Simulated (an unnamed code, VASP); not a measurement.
Two plane-wave programs on GaSb

File POSCAR:

```
GaSb
1.0
    0.0000000000      2.9432436460      3.1672938365
    2.9432436460      0.0000000000      3.1672938365
    2.9432436460      2.9432436460      0.0000000000
Ga Sb
1 1
Direct
    0.0000000000      0.0000000000      0.0000000000
    0.2500000000      0.2500000000      0.2500000000
```

INCAR.step1

```
PREC = Accurate ; ENCUT = 550
ISMEAR = -1 ; SIGMA = 0.02
LREAL = False ; LASPH = True
NELM = 120 ; NBANDS = 21
GGA = PE ; ALGO = Normal
EDIFF = 1E-5 ; LWAVE = True
LCHARG = False ; GGA_COMPAT = False
```

File INCAR.step2:

```
PREC = Accurate ; ENCUT = 550
EDIFF = 1E-6 ; ISMEAR = -1
SIGMA = 0.02 ; LREAL = False
LASPH = True ; NELM = 120
ALGO = Normal ; ISIF = 2
LWAVE = False ; LCHARG = True
METAGGA = R2SCAN ; LMIXTAU = True
LELF = True ; LVHAR = True
NBANDS = 21 ; ISTART = 1
GGA_COMPAT = False
```

File KPOINTS:

```
regular mesh
0
Gamma
  8 8 8
```

Input for the unnamed code:

```yaml
crystal:
  lattice:
    - [0.0, 2.943243646, 3.1672938365]
    - [2.943243646, 0.0, 3.1672938365]
    - [2.943243646, 2.943243646, 0.0]
  atoms:
    - { symbol: Ga, position: [0.0, 0.0, 0.0] }
    - { symbol: Sb, position: [0.25, 0.25, 0.25] }
kpoints:
  mp_grid: { grid: [8, 8, 8] }
  band_path:
    path:
      - [0.0, 0.0, 0.0]
      - [-0.5, -0.5, 0.0]
      - [-0.375, -0.375, 0.25]
      - [-0.375, 0.0, 0.375]
      - [0.0, 0.0, 0.5]
      - [-0.5, -0.25, 0.25]
    npoints: 1
hamiltonian:
  xc: r2scan
scf:
  occupations: { method: fermi_dirac, width: 0.02 }
  n_extra_bands: 4
output:
  forces: true
  stress: true
  eigenvalues: true
```

Change from the starting cell: epitaxial_xy strain -4.0%.

Alike in both runs: task single point; functional r2SCAN; k mesh 8 × 8 × 8; occupations fermi-dirac, width 0.02 eV; no spin polarisation.

```csv
,VASP,unnamed code
version,VASP 6.6.1,unnamed code
potentials or method,"VASP PAW PBE potentials, release 64 (Ga_d, Sb_d_GW)","plane waves, PAW"
plane-wave cutoff (eV),550,500
valence electrons in the cell,28,28
```

|  | VASP | unnamed code | unnamed code less VASP |
| --- | --- | --- | --- |
| pressure (GPa) | 2.9 | 2.9 | -0.02 |
| traceless stress, the component that is largest in VASP (GPa) | -2.83 | -2.85 | -0.017 |

VASP's potentials were made for PBE, not for r2SCAN.

Neither program's run includes spin-orbit coupling.

How long it took:

- unnamed code: 5.6 s of wall time on 2 threads of an AMD EPYC 7R13 (Zen 3), started by `dft run input.yaml --threads 2 --pin off --max-ram 20275MiB --backend cpu --events-out ev --progress --plain --runs-dir out`.

Each run was timed once on a shared host, so it is rough. A run may also have computed things that aren't shown. The unnamed code was a development build.
